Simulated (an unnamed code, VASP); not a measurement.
# SnO: VASP beside the unnamed code

File POSCAR:

```
SnO
1.0
    3.6841790847      0.0000000000      0.0000000000
    0.0000000000      3.7926488416      0.0000000000
    0.0000000000      0.0000000000      4.7582137882
Sn O
2 2
Direct
    0.5000000000      0.0000000000      0.2446298104
    0.0000000000      0.5000000000      0.7553701896
    0.0000000000      0.0000000000     -0.0056037294
    0.5000000000      0.5000000000      0.0056037294
```

File INCAR.step1:

```
PREC = Accurate
ENCUT = 520
EDIFF = 1E-5
ISMEAR = -1
SIGMA = 0.02
LREAL = False
LASPH = True
NELM = 120
ALGO = Normal
ISIF = 2
LWAVE = True
LCHARG = False
NBANDS = 28
GGA = PE
GGA_COMPAT = False
KPAR = 4
```

Contents of INCAR.step2:

```
PREC = Accurate
ENCUT = 520
EDIFF = 1E-6
ISMEAR = -1
SIGMA = 0.02
LREAL = False
LASPH = True
NELM = 120
ALGO = Normal
ISIF = 2
LWAVE = False
LCHARG = False
GGA = PE
LHFCALC = True
HFSCREEN = 0.2079
PRECFOCK = Normal
NBANDS = 28
ISTART = 1
GGA_COMPAT = False
KPAR = 4
```

KPOINTS

```
regular mesh
0
Gamma
  4 4 4
```

Input for the unnamed code:

```yaml
crystal:
  lattice:
    - [3.6841790847, 0.0, 0.0]
    - [0.0, 3.7926488416, 0.0]
    - [0.0, 0.0, 4.7582137882]
  atoms:
    - { symbol: Sn, position: [0.5, 0.0, 0.2446298104] }
    - { symbol: Sn, position: [0.0, 0.5, 0.7553701896] }
    - { symbol: O, position: [0.0, 0.0, -0.0056037294] }
    - { symbol: O, position: [0.5, 0.5, 0.0056037294] }
kpoints:
  mp_grid: { grid: [4, 4, 4] }
  band_path:
    path:
      - [0.0, 0.0, 0.0]
      - [0.0, 0.5, 0.0]
      - [0.5, 0.5, 0.0]
      - [0.0, 0.0, 0.5]
      - [0.0, 0.5, 0.5]
      - [0.5, 0.5, 0.5]
      - [-0.072917, 0.0, 0.0]
    npoints: 1
hamiltonian:
  xc: hse06
scf:
  occupations: { method: fermi_dirac, width: 0.02 }
  n_extra_bands: 5
output:
  forces: true
  stress: true
  eigenvalues: true
  write_density: true
  write_potential: true
  elf: true
  volumetric_format: npy
```

Change from the starting cell: uniaxial_x strain -2.9%.

Alike in both runs: task single point; functional HSE06; k mesh 4 × 4 × 4; occupations fermi-dirac, width 0.02 eV; no spin polarisation.

|  | VASP | unnamed code |
| --- | --- | --- |
| version | VASP 6.6.1 | unnamed code |
| potentials or method | VASP PAW PBE potentials, release 64 (Sn_d, O) | plane waves, PAW |
| plane-wave cutoff (eV) | 520 | 420 |
| valence electrons in the cell | 40 | 40 |

The unnamed code gave:

| Quantity | Value |
| --- | --- |
| pressure (GPa) | 2.6 |
| traceless stress, the component that is largest in VASP (GPa) | -1.22 |
| rms of the force components (eV/Å) | 0.034 |

Q: Which values does VASP return?

A: Pressure (GPa): 3.0; traceless stress, the component that is largest in VASP (GPa): -1.17; rms of the force components (eV/Å): 0.016.

Atom by atom the forces differ by 0.049 eV/Å (rms over components). The unnamed code's warnings: filled band counts differ across k points, stress exchange threshold loose, stress scf threshold loose.

The k mesh is coarse, so the values compare programs but aren't converged.

How long it took:

- unnamed code: 37 s of wall time on 4 threads of an Arm Neoverse V1, started by `dft run input.yaml --threads 4 --pin off --max-ram 5529MiB --backend cpu --events-out ev --progress --plain --runs-dir out`.

Each run was timed once on a host shared with other jobs, which can slow it. A time includes anything else that the run computed. The unnamed code was a development build.
